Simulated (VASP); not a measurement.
Set up this calculation in VASP 6.6.1, as the native input.

- Task: single point
- Functional: PBE
- Potentials or basis: VASP PAW PBE potentials, release 64 (Fe_sv)
- Cutoff: 690 eV
- k mesh: 10 × 10 × 6
- Occupations: fermi-dirac, width 0.05 eV
- Spin: collinear spin, ferromagnetic start
- Starting moments: [4.5, 4.5] μB
- Fixed moment: 9 μB
- Dipole correction: no
- Further INCAR settings: ALGO = Normal; EDIFF = 1e-06; NBANDS = 27

The structure of Fe lies in POSCAR:

```
Fe
1.0
    2.4341575853      0.0000000000      0.0000000000
   -1.2170787927      2.1080423057      0.0000000000
    0.0000000000      0.0000000000      3.8419344700
Fe
2
Direct
    0.6666666667      0.3333333333      0.7500000000
    0.3333333333      0.6666666667      0.2500000000
```

This isn't the form of Fe at room conditions, which is bcc.

These files were run (other wordings do the same):

INCAR

```
  PREC = Accurate
  ENCUT = 690
  EDIFF = 1E-6
  ISMEAR = -1
  SIGMA = 0.05
  LREAL = False
  LASPH = True
  NELM = 200
  ALGO = Normal
  ISIF = 2
  LWAVE = False
  LCHARG = False
  ISPIN = 2
  MAGMOM = 4.5 4.5
  LORBIT = 11
  NUPDOWN = 9.0
  LMAXMIX = 4
  GGA = PE
  NBANDS = 27
  GGA_COMPAT = False
```

KPOINTS

```
Automatic mesh
0
Gamma
  10 10 6
```

Potentials or basis: VASP PAW PBE potentials, release 64 (Fe_sv).

The run is started by

```bash
$ cat potpaw_PBE.64/Fe_sv/POTCAR > POTCAR
$ mpirun -np 1 vasp_std > vasp.out
```

Results of the run:

| Property | Result |
| --- | --- |
| Pressure | 191.8 GPa |
| Net moment | 9.00 μB per cell |
| Site moments | Fe +3.77 μB |
| Valence electrons inside the program's atomic spheres | Fe 13.74 |

Caveat: the stress differs along the axes, from 189 to 198 GPa; the total moment is fixed, so each spin has its own Fermi level and the state may be an excited one.

It took 120 s on 1 thread of Intel(R) Xeon(R) Platinum 8259CL CPU @ 2.50GHz (Skylake/Cascade Lake), with other jobs on the host, peak memory 0.2 GiB.
